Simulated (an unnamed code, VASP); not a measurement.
Two plane-wave programs on YZn

The input POSCAR:

```
YZn
1.0
    0.0000000000      2.9333571300      2.9629870000
    2.9333571300      0.0000000000      2.9629870000
    2.9333571300      2.9333571300      0.0000000000
Y Zn
1 1
Direct
    0.0000000000      0.0000000000      0.0000000000
    0.5000000000      0.5000000000      0.5000000000
```

The input INCAR.step1:

```
SYSTEM = YZn
  PREC = Accurate
  ENCUT = 520
  ISMEAR = -1
  SIGMA = 0.05
  LREAL = .False.
  LASPH = .True.
  NELM = 100
  NBANDS = 18
  GGA = PE
  ALGO = Normal
  EDIFF = 1E-4
  LWAVE = .True.
  LCHARG = .False.
```

The input INCAR.step2:

```
SYSTEM = YZn
  PREC = Accurate
  ENCUT = 520
  EDIFF = 1E-8
  ISMEAR = -1
  SIGMA = 0.05
  LREAL = .False.
  LASPH = .True.
  NELM = 100
  ALGO = Normal
  ISIF = 2
  LWAVE = .False.
  LCHARG = .False.
  METAGGA = R2SCAN
  LMIXTAU = .True.
  LEFG = .True.
  NBANDS = 18
  ISTART = 1
```

KPOINTS

```
Automatic mesh
0
Gamma
  11 11 11
  0 0 0
```

Input for the unnamed code:

```yaml
crystal:
  lattice:
    - [0.0, 2.93335713, 2.962987]
    - [2.93335713, 0.0, 2.962987]
    - [2.93335713, 2.93335713, 0.0]
  atoms:
    - { symbol: "Y", position: [0.0, 0.0, 0.0] }
    - { symbol: Zn, position: [0.5, 0.5, 0.5] }
kpoints:
  mp_grid: { grid: [11, 11, 11] }
scf:
  occupations: { method: fermi_dirac, width: 0.05 }
hamiltonian:
  xc: r2scan
  pseudopotentials: { kind: paw }
output:
  forces: true
  stress: true
  eigenvalues: true
  efg: { contact_densities: true }
```

Change from the starting cell: x and y stretched by -1 %, z held.

Alike in both runs: task electric field gradients; functional r2SCAN; k mesh 11 × 11 × 11; occupations fermi-dirac, width 0.05 eV; no spin polarisation.

|  | VASP | unnamed code |
| --- | --- | --- |
| version | VASP 6.6.1 | unnamed code |
| potentials or method | VASP PAW PBE potentials, release 64 (Y_sv, Zn) | PAW with the unnamed code's default frozen-core files, scalar-relativistic |
| plane-wave cutoff (eV) | 520 | 500 |
| valence electrons in the cell | 23 | 23 |

```csv
,VASP,unnamed code,unnamed code less VASP
pressure (GPa),0.3,0.3,0.00
"traceless stress, the component that is largest in VASP (GPa)",-0.97,-0.96,+0.011
size of Vzz on the site where it differs most (V/Å²),1.9,2.8,+0.93
```

VASP's potentials were made for PBE, not for r2SCAN.

Time and hardware:

|  | unnamed code | VASP |
| --- | --- | --- |
| wall time | 11 s | not given |
| run on | 1 thread | 1 core |
| processor | not recorded | Intel Xeon 6975P-C (Granite Rapids) |
| launch command | `dft run input.yaml --threads 1 --pin off --max-ram 2048MiB --backend cpu --events-out ev --progress --plain --runs-dir out` | `mpirun -np 1 vasp_std > vasp.out` |

Each time is that of a single run on a shared host, so it is rough. A time includes anything else that the run computed. The unnamed code was a development build.
